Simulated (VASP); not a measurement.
# Al3Pd (Pm-3m) in VASP: settings compared

Al3Pd is run at these levels: r2SCAN, PBEsol; tasks: single point.

All numbers are computed with VASP 6.6.1; they aren't measurements. Logs are shortened: lines on timing, memory, paths and dates and some standing lists are left out, and cuts for length are marked.

### Step 1. The cell of the first run

The structure is cubic, space group Pm-3m (No. 221). Conventional cell: a = 3.947 Å, b = 3.947 Å, c = 3.947 Å, α = 90.00°, β = 90.00°, γ = 90.00°. Within 3.7 Å of Pd (site symmetry m-3m) lie 12 Al at 2.79 Å. Al (site symmetry 4/mmm) has 4 Pd at 2.79 Å and 8 Al at 2.79 Å within 3.7 Å.

### Step 2. Single point, r2SCAN (15.37 Å³/atom)

File POSCAR:

```
Al3Pd
1.0
    3.9469100000      0.0000000000      0.0000000000
    0.0000000000      3.9469100000      0.0000000000
    0.0000000000      0.0000000000      3.9469100000
Pd Al
1 3
Direct
    0.0000000000      0.0000000000      0.0000000000
    0.5000000000      0.5000000000      0.0000000000
    0.5000000000      0.0000000000      0.5000000000
    0.0000000000      0.5000000000      0.5000000000
```

File INCAR.step1:

```
SYSTEM = Al3Pd
PREC = Accurate
ENCUT = 550
ISMEAR = -1
SIGMA = 0.05
LREAL = .False.
LASPH = .True.
NELM = 120
NBANDS = 18
GGA = PE
ALGO = Normal
EDIFF = 1E-5
LWAVE = .True.
LCHARG = .False.
GGA_COMPAT = .False.
```

File INCAR.step2:

```
SYSTEM = Al3Pd
PREC = Accurate
ENCUT = 550
EDIFF = 1E-6
ISMEAR = -1
SIGMA = 0.05
LREAL = .False.
LASPH = .True.
NELM = 120
ALGO = Normal
ISIF = 2
LWAVE = .False.
LCHARG = .False.
METAGGA = R2SCAN
LMIXTAU = .True.
NBANDS = 18
ISTART = 1
GGA_COMPAT = .False.
```

File KPOINTS:

```
Automatic mesh
0
Gamma
  7 7 7
  0 0 0
```

Potentials or basis: VASP PAW PBE potentials, release 64 (Pd, Al).

The run is started by

```sh
$ cat potpaw_PBE.64/Pd/POTCAR potpaw_PBE.64/Al/POTCAR > POTCAR
$ cp INCAR.step1 INCAR
$ mpirun -np 1 vasp_std > vasp.out
$ cp INCAR.step2 INCAR
$ mpirun -np 1 vasp_std > vasp.out
```

OUTCAR:

```text
SYSTEM = Al3Pd
   PREC = Accurate
   ENCUT = 550
   EDIFF = 1E-6
   ISMEAR = -1
   LREAL = .False.
   LASPH = .True.
   NELM = 120
   ISIF = 2
   METAGGA = R2SCAN
   ISTART = 1

 ion  position               nearest neighbor table
   1  0.000  0.000  0.000-   2 2.79   3 2.79   4 2.79   3 2.79   4 2.79   2 2.79   4 2.79   4 2.79
                             2 2.79   3 2.79   3 2.79   2 2.79
   2  0.500  0.500  0.000-   1 2.79   3 2.79   4 2.79   3 2.79   4 2.79   1 2.79   3 2.79   3 2.79
                             1 2.79   4 2.79   4 2.79   1 2.79
   3  0.500  0.000  0.500-   1 2.79   2 2.79   4 2.79   1 2.79   2 2.79   2 2.79   4 2.79   2 2.79
                             1 2.79   4 2.79   1 2.79   4 2.79
   4  0.000  0.500  0.500-   1 2.79   2 2.79   3 2.79   1 2.79   2 2.79   1 2.79   3 2.79   1 2.79
                             2 2.79   3 2.79   2 2.79   3 2.79

  LATTYP: Found a simple cubic cell.
 ALAT       =     3.9469100000

  Lattice vectors:

 A1 = (   3.9469100000,   0.0000000000,   0.0000000000)
 A2 = (   0.0000000000,   3.9469100000,   0.0000000000)
 A3 = (   0.0000000000,   0.0000000000,   3.9469100000)

Analysis of symmetry for initial positions (statically):
=====================================================================
 Subroutine PRICEL returns:
 Original cell was already a primitive cell.

 Routine SETGRP: Setting up the symmetry group for a
 simple cubic supercell.

 Subroutine GETGRP returns: Found 48 space group operations
 (whereof 48 operations were pure point group operations)
 out of a pool of 48 trial point group operations.

The static configuration has the point symmetry O_h .

Analysis of symmetry for dynamics (positions and initial velocities):
=====================================================================
 Subroutine PRICEL returns:
 Original cell was already a primitive cell.

 Routine SETGRP: Setting up the symmetry group for a
 simple cubic supercell.

 Subroutine GETGRP returns: Found 48 space group operations
 (whereof 48 operations were pure point group operations)
 out of a pool of 48 trial point group operations.

The dynamic configuration has the point symmetry O_h .

 Subroutine INISYM returns: Found 48 space group operations
 (whereof 48 operations are pure point group operations),
 and found     1 'primitive' translations

----------------------------------------------------------------------------------------

                                     Primitive cell

  volume of cell :      61.4854

  direct lattice vectors                    reciprocal lattice vectors
     3.946910000  0.000000000  0.000000000     0.253362757  0.000000000  0.000000000
     0.000000000  3.946910000  0.000000000     0.000000000  0.253362757  0.000000000
     0.000000000  0.000000000  3.946910000     0.000000000  0.000000000  0.253362757

  length of vectors
     3.946910000  3.946910000  3.946910000     0.253362757  0.253362757  0.253362757

  position of ions in fractional coordinates (direct lattice)
     0.000000000  0.000000000  0.000000000
     0.500000000  0.500000000  0.000000000
     0.500000000  0.000000000  0.500000000
     0.000000000  0.500000000  0.500000000

  ion indices of the primitive-cell ions
   primitive index   ion index
                 1           1
                 2           2
                 3           3
                 4           4

----------------------------------------------------------------------------------------

 KPOINTS: Automatic mesh

Automatic generation of k-mesh.
 Grid dimensions read from file:
 generate k-points for:    7    7    7

 Generating k-lattice:

  Cartesian coordinates                     Fractional coordinates (reciprocal lattice)
     0.036194680  0.000000000  0.000000000     0.142857143  0.000000000  0.000000000
     0.000000000  0.036194680  0.000000000     0.000000000  0.142857143  0.000000000
     0.000000000  0.000000000  0.036194680     0.000000000  0.000000000  0.142857143

  Length of vectors
     0.036194680  0.036194680  0.036194680

  Shift w.r.t. Gamma in fractional coordinates (k-lattice)
     0.000000000  0.000000000  0.000000000

 Subroutine IBZKPT returns following result:
 ===========================================

 Found     20 irreducible k-points:

 Following reciprocal coordinates:
            Coordinates               Weight
  0.000000  0.000000  0.000000      1.000000
  0.142857  0.000000  0.000000      6.000000
  0.285714  0.000000  0.000000      6.000000
  0.428571  0.000000  0.000000      6.000000
  0.142857  0.142857  0.000000     12.000000
  0.285714  0.142857  0.000000     24.000000
[... 12 lines left out ...]
  0.428571  0.428571  0.285714     24.000000
  0.428571  0.428571  0.428571      8.000000
   k-points           NKPTS =     20   k-points in BZ     NKDIM =     20   number of bands    NBANDS=     18
   number of dos      NEDOS =    301   number of ions     NIONS =      4
   total plane-waves  NPLWV =  27000
   dimension x,y,z NGX =    30 NGY =   30 NGZ =   30
   dimension x,y,z NGXF=    60 NGYF=   60 NGZF=   60
   ions per type =               1   3
   NGX,Y,Z   is equivalent  to a cutoff of  12.64, 12.64, 12.64 a.u.
   NGXF,Y,Z  is equivalent  to a cutoff of  25.27, 25.27, 25.27 a.u.
 SYSTEM =  Al3Pd
   PREC   = accura    normal or accurate (medium, high low for compatibility)
   ISTART =      1    job   : 0-new  1-cont  2-samecut
   ICHARG =      0    charge: 1-file 2-atom 10-const
   ISPIN  =      1    spin polarized calculation?
   LNONCOLLINEAR =      F non collinear calculations
   LSORBIT =      F    spin-orbit coupling
   LASPH  =      T    aspherical Exc in radial PAW
   ENCUT  =  550.0 eV  40.42 Ry    6.36 a.u.   7.55  7.55  7.55*2*pi/ulx,y,z
   NELM   =    120;   NELMIN=  2; NELMDL=  0     # of ELM steps
   EDIFF  = 0.1E-05   stopping-criterion for ELM
   LREAL  =      F    real-space projection
   EDIFFG = 0.1E-04   stopping-criterion for IOM
   NSW    =      0    number of steps for IOM
   IBRION =     -1    ionic relax: 0-MD 1-quasi-New 2-CG
   NFREE  =      0    steps in history (QN), initial steepest desc. (CG)
   ISIF   =      2    stress and relaxation
   ISYM   =      2    0-nonsym 1-usesym 2-fastsym
   POTIM  = 0.5000    time-step for ionic-motion
   TEBEG  =    0.0;   TEEND  =   0.0 temperature during run
   PSTRESS=    0.0 pullay stress
   NELECT =      19.0000    total number of electrons
   NUPDOWN=      -1.0000    fix difference up-down
   EMIN   =  10.00;   EMAX   =-10.00  energy-range for DOS
   EFERMI =   0.00;   METHOD = LEGACY
   ISMEAR =    -1;   SIGMA  =   0.05  broadening in eV -4-tet -1-fermi 0-gaus
   EFERMI_NEDOS =   21; number of points for ismear=-14 and -15
   IALGO  =     38    algorithm
   IMIX   =      4    mixing-type and parameters
     AMIX     =   0.40;   BMIX     =  1.00
     AMIX_MAG =   1.60;   BMIX_MAG =  1.00
  volume/ion in A,a.u.               =      15.37       103.73
  Fermi-wavevector in a.u.,A,eV,Ry     =   1.106799  2.091547 16.667195  1.225004
  Thomas-Fermi vector in A             =   2.243305
   LORBIT       =      0    0 simple, 1 ext, 2 COOP (PROOUT), +10 PAW based schemes
   METAGGA = R2SCAN    functional components
   LHFCALC =     F    Hartree Fock is set to
   AEXX    =    0.0000 exact exchange contribution
   IVDW    =     0    specifies the selected vdW correction
   LEPSILON=     F    determine dielectric tensor
   LRPA    =     F    only Hartree local field effects (RPA)
 non-spin polarized calculation
  energy-cutoff  :      550.00
  volume of cell :       61.49
 maximum number of plane-waves:      1818
 NGX is ok and might be reduce to    30

 number of electron      19.0000003 magnetization

 Free energy of the ion-electron system (eV)
  ---------------------------------------------------
  ext. energy  EPLUGINS =         0.00000000
  ---------------------------------------------------
  free energy    TOTEN  =       -44.52449846 eV

  energy without entropy =      -44.50263300  energy(sigma->0) =      -44.51356573

 E-fermi :   9.3288     XC(G=0): -11.9074

 val. band max:        9.3066857628   @ k =   0.4286   0.4286   0.2857
 cond. band min:       9.3457983566   @ k =   0.4286   0.0000   0.0000
 fundamental gap:      0.0391125938
 Fermi energy:         9.3288352801

 k-point     1 :       0.0000    0.0000    0.0000
  band No.  band energies     occupation
      1      -2.4363      2.00000
      2       3.9718      2.00000
      3       3.9718      2.00000
      4       5.3909      2.00000
      5       5.3909      2.00000
      6       5.3909      2.00000
[... 10 lines left out ...]
     17      17.2234      0.00000
     18      17.2234      0.00000

 k-point     2 :       0.1429    0.0000    0.0000
  band No.  band energies     occupation
      1      -2.2251      2.00000
      2       3.6555      2.00000
      3       4.0339      2.00000
      4       5.1342      2.00000
      5       5.1342      2.00000
      6       5.4069      2.00000
[... 10 lines left out ...]
     17      16.7850      0.00000
     18      17.0260      0.00000

 k-point     3 :       0.2857    0.0000    0.0000
  band No.  band energies     occupation
      1      -1.6011      2.00000
      2       2.4039      2.00000
      3       4.1809      2.00000
      4       4.7676      2.00000
      5       4.7676      2.00000
      6       5.4433      2.00000
[... 10 lines left out ...]
     17      17.1443      0.00000
     18      17.4449      0.00000

 k-point     4 :       0.4286    0.0000    0.0000
  band No.  band energies     occupation
      1      -0.6133      2.00000
      2       0.8697      2.00000
      3       4.3076      2.00000
      4       4.5556      2.00000
      5       4.5556      2.00000
      6       5.4729      2.00000
[... 291 lines left out ...]
      4       4.2877      2.00000
      5       4.6041      2.00000
      6       4.8259      2.00000
[... 10 lines left out ...]
     17      19.2754      0.00000
     18      19.8630      0.00000

 k-point    19 :       0.4286    0.4286    0.2857
  band No.  band energies     occupation
      1       1.4861      2.00000
      2       2.8236      2.00000
      3       2.8519      2.00000
      4       4.0771      2.00000
      5       4.8455      2.00000
      6       4.9627      2.00000
[... 10 lines left out ...]
     17      19.1926      0.00000
     18      20.7238      0.00000

 k-point    20 :       0.4286    0.4286    0.4286
  band No.  band energies     occupation
      1       2.1832      2.00000
      2       2.9272      2.00000
      3       2.9272      2.00000
      4       4.4104      2.00000
      5       4.7969      2.00000
      6       5.0576      2.00000
[... 10 lines left out ...]
     17      21.6118      0.00000
     18      21.6193      0.00000

------------------------ aborting loop because EDIFF is reached ----------------------------------------

  FORCE on cell =-STRESS in cart. coord.  units (eV):
  Direction    XX          YY          ZZ          XY          YZ          ZX
  --------------------------------------------------------------------------------------
  -------------------------------------------------------------------------------------
  Total       -0.8056515     -0.8056515     -0.8056515      0.0000000      0.0000000      0.0000000
  in kB      -20.9935632    -20.9935632    -20.9935632      0.0000000      0.0000000      0.0000000
  external PRESSURE =     -20.9935632 kB  Pullay stress =       0.0000000 kB

 VOLUME and BASIS-vectors are now :
 -----------------------------------------------------------------------------
  energy-cutoff  :      550.00
  volume of cell :       61.49
      direct lattice vectors                 reciprocal lattice vectors
     3.946910000  0.000000000  0.000000000     0.253362757  0.000000000  0.000000000
     0.000000000  3.946910000  0.000000000     0.000000000  0.253362757  0.000000000
     0.000000000  0.000000000  3.946910000     0.000000000  0.000000000  0.253362757

 POSITION                                       TOTAL-FORCE (eV/Angst)
 -----------------------------------------------------------------------------------
      0.00000      0.00000      0.00000         0.000000      0.000000      0.000000
      1.97345      1.97345      0.00000         0.000000      0.000000      0.000000
      1.97345      0.00000      1.97345         0.000000      0.000000      0.000000
      0.00000      1.97345      1.97345         0.000000      0.000000      0.000000
 -----------------------------------------------------------------------------------
    total drift:                                0.000000     -0.000000      0.000000

  FREE ENERGIE OF THE ION-ELECTRON SYSTEM (eV)
  ---------------------------------------------------
  free  energy   TOTEN  =       -44.5244984632 eV

  energy  without entropy=      -44.5026330046  energy(sigma->0) =      -44.51356573
```

Wall time 56 s (1 thread of Intel Xeon 8481C, shared host); peak memory 0.18 GiB.

Results:

```
Free energy            : -44.5245 eV
Pressure               : -2.1 GPa
Band gap on the k mesh : zero (an odd number of electrons rules out a gap without spin polarisation)
```

Levels at points of the mesh, in eV from the Fermi level:
```
           k point  band 7  band 8  band 9  band 10  band 11  band 12
(0.00, 0.00, 0.00)   -2.55   -2.55   -2.55    -0.05     1.99     1.99
```

Caveat: the PAW data sets were made with another functional, which shifts forces and pressure a little.

### Step 3. Single point, PBEsol

File INCAR:

```
ALGO = Normal
EDIFF = 1E-6
ENCUT = 500
GGA = PS
GGA_COMPAT = False
ISIF = 2
ISMEAR = -1
LASPH = True
LCHARG = True
LELF = True
LREAL = False
LVHAR = True
LWAVE = False
NBANDS = 18
NELM = 120
PREC = Accurate
SIGMA = 0.05
```

File KPOINTS:

```
k-points
0
Gamma
  6 6 6
```

POSCAR is that of step 2.

Potentials or basis: VASP PAW PBE potentials, release 64 (Pd, Al).

The run is started by

```sh
$ cat potpaw_PBE.64/Pd/POTCAR potpaw_PBE.64/Al/POTCAR > POTCAR
$ mpirun -np 1 vasp_std > vasp.out
```

Run time: 21 s. Hardware: 1 thread of Intel Xeon 8481C, shared host; peak memory 0.17 GiB.

It converged, with:

* Free energy: -19.6662 eV
* Pressure: -2.0 GPa
* Band gap on the k mesh: zero (an odd number of electrons rules out a gap without spin polarisation)

Levels at points of the mesh, in eV from the Fermi level:
| k point | band 5 | band 6 | band 7 | band 8 | band 9 | band 10 | band 11 | band 12 | band 13 | band 14 |
| --- | --- | --- | --- | --- | --- | --- | --- | --- | --- | --- |
| (0.00, 0.00, 0.00) | -3.69 | -3.69 | -2.29 | -2.29 | -2.29 | 0.05 | 1.81 | 1.81 | 5.84 | 5.84 |
| (0.50, 0.00, 0.00) | -4.49 | -3.61 | -3.14 | 0.54 | 0.54 | 0.90 | 1.17 | 1.17 | 1.43 | 3.98 |
| (0.50, 0.50, 0.00) | -4.20 | -4.20 | -3.18 | -2.80 | -2.53 | 1.13 | 3.58 | 3.58 | 4.05 | 4.05 |
| (0.50, 0.50, 0.50) | -3.71 | -3.71 | -3.71 | -3.16 | -3.16 | -1.28 | -0.65 | -0.65 | -0.65 | 11.78 |

Caveat: the PAW data sets were made with another functional, which shifts forces and pressure a little.

### Step 4. Single point, r2SCAN (14.45 Å³/atom)

This run uses another cell than the first one, of 14.45 Å³/atom.

File POSCAR:

```
Al3Pd
1.0
    3.8663382084      0.0000000000      0.0000000000
    0.0000000000      3.8663382084      0.0000000000
    0.0000000000      0.0000000000      3.8663382084
Pd Al
1 3
Direct
    0.0000000000      0.0000000000      0.0000000000
    0.5000000000      0.5000000000      0.0000000000
    0.5000000000      0.0000000000      0.5000000000
    0.0000000000      0.5000000000      0.5000000000
```

File INCAR.step1:

```
PREC = Accurate
ENCUT = 550
ISMEAR = -1
SIGMA = 0.05
LREAL = F
LASPH = T
NELM = 120
NBANDS = 18
GGA = PE
ALGO = Normal
EDIFF = 1E-5
LWAVE = T
LCHARG = F
GGA_COMPAT = F
```

File INCAR.step2:

```
PREC = Accurate
ENCUT = 550
EDIFF = 1E-6
ISMEAR = -1
SIGMA = 0.05
LREAL = F
LASPH = T
NELM = 120
ALGO = Normal
ISIF = 2
LWAVE = F
LCHARG = T
METAGGA = R2SCAN
LMIXTAU = T
LELF = T
LVHAR = T
NBANDS = 18
ISTART = 1
GGA_COMPAT = F
```

File KPOINTS:

```
Automatic mesh
0
Gamma
  7 7 7
```

The run is started by

```sh
$ cat potpaw_PBE.64/Pd/POTCAR potpaw_PBE.64/Al/POTCAR > POTCAR
$ cp INCAR.step1 INCAR
$ mpirun -np 1 vasp_std > vasp.out
$ cp INCAR.step2 INCAR
$ mpirun -np 1 vasp_std > vasp.out
```

It took 92 s on 1 thread of Intel Xeon 8481C, shared host; peak memory 0.18 GiB.

The run converged. Its results:

- Free energy: -44.4850 eV
- Pressure: 6.0 GPa
- Band gap on the k mesh: zero (an odd number of electrons rules out a gap without spin polarisation)

Levels at points of the mesh, in eV from the Fermi level:
| k point | band 5 | band 6 | band 7 | band 8 | band 9 | band 10 | band 11 | band 12 | band 13 | band 14 |
| --- | --- | --- | --- | --- | --- | --- | --- | --- | --- | --- |
| (0.00, 0.00, 0.00) | -4.24 | -4.24 | -2.69 | -2.69 | -2.69 | -0.20 | 2.30 | 2.30 | 6.45 | 6.45 |

Caveat: the cell stands under pressure; the PAW data sets were made with another functional, which shifts forces and pressure a little.

### Step 5. Single point, r2SCAN (14.76 Å³/atom)

This run uses another cell than the first one, of 14.76 Å³/atom.

File POSCAR:

```
Al3Pd
1.0
    3.8935668393      0.0000000000      0.0000000000
    0.0000000000      3.8935668393      0.0000000000
    0.0000000000      0.0000000000      3.8935668393
Pd Al
1 3
Direct
    0.0000000000      0.0000000000      0.0000000000
    0.5000000000      0.5000000000      0.0000000000
    0.5000000000      0.0000000000      0.5000000000
    0.0000000000      0.5000000000      0.5000000000
```

File INCAR.step1:

```
SYSTEM = Al3Pd
PREC = Accurate ; ENCUT = 550
ISMEAR = -1 ; SIGMA = 0.05
LREAL = .False. ; LASPH = .True.
NELM = 120 ; NBANDS = 18
GGA = PE ; ALGO = Normal
EDIFF = 1E-5 ; LWAVE = .True.
LCHARG = .False. ; GGA_COMPAT = .False.
```

File INCAR.step2:

```
SYSTEM = Al3Pd
PREC = Accurate ; ENCUT = 550
EDIFF = 1E-6 ; ISMEAR = -1
SIGMA = 0.05 ; LREAL = .False.
LASPH = .True. ; NELM = 120
ALGO = Normal ; ISIF = 2
LWAVE = .False. ; LCHARG = .True.
METAGGA = R2SCAN ; LMIXTAU = .True.
LELF = .True. ; LVHAR = .True.
NBANDS = 18 ; ISTART = 1
GGA_COMPAT = .False.
```

File KPOINTS:

```
regular mesh
0
Gamma
  7 7 7
  0 0 0
```

The run is started by

```sh
$ cat potpaw_PBE.64/Pd/POTCAR potpaw_PBE.64/Al/POTCAR > POTCAR
$ cp INCAR.step1 INCAR
$ mpirun -np 1 vasp_std > vasp.out
$ cp INCAR.step2 INCAR
$ mpirun -np 1 vasp_std > vasp.out
```

It took 93 s on 1 thread of Intel Xeon 8481C, shared host; peak memory 0.18 GiB.

Results (log left out):

```
Free energy            : -44.5192 eV
Pressure               : 3.0 GPa
Band gap on the k mesh : zero (an odd number of electrons rules out a gap without spin polarisation)
```

Levels at points of the mesh, in eV from the Fermi level:
```tsv
k point	band 7	band 8	band 9	band 10	band 11	band 12
(0.00, 0.00, 0.00)	-2.64	-2.64	-2.64	-0.14	2.20	2.20
```

Caveat: the PAW data sets were made with another functional, which shifts forces and pressure a little.

### Step 6. Summary

```tsv
level	cell	k mesh	cutoff (eV)	gap on the mesh (eV)	pressure (GPa)
r2SCAN	a = 3.947 Å, 4 atoms	7 × 7 × 7	550	none	-2.1
PBEsol	a = 3.947 Å, 4 atoms	6 × 6 × 6	500	none	-2.0
r2SCAN	a = 3.866 Å, 4 atoms	7 × 7 × 7	550	none	6.0
r2SCAN	a = 3.894 Å, 4 atoms	7 × 7 × 7	550	none	3.0
```

Alike in all rows: task single point; potentials or basis VASP PAW PBE potentials, release 64 (Pd, Al); no spin polarisation; smearing fermi-dirac 0.05 eV.

Caveats: the PAW data sets were made with another functional, which shifts forces and pressure a little; the cell stands under pressure (at least some runs).

Absolute energies hang on the potentials; compare differences alone.

The gap in the log of VASP goes by the Fermi energy; the results here count the filled bands.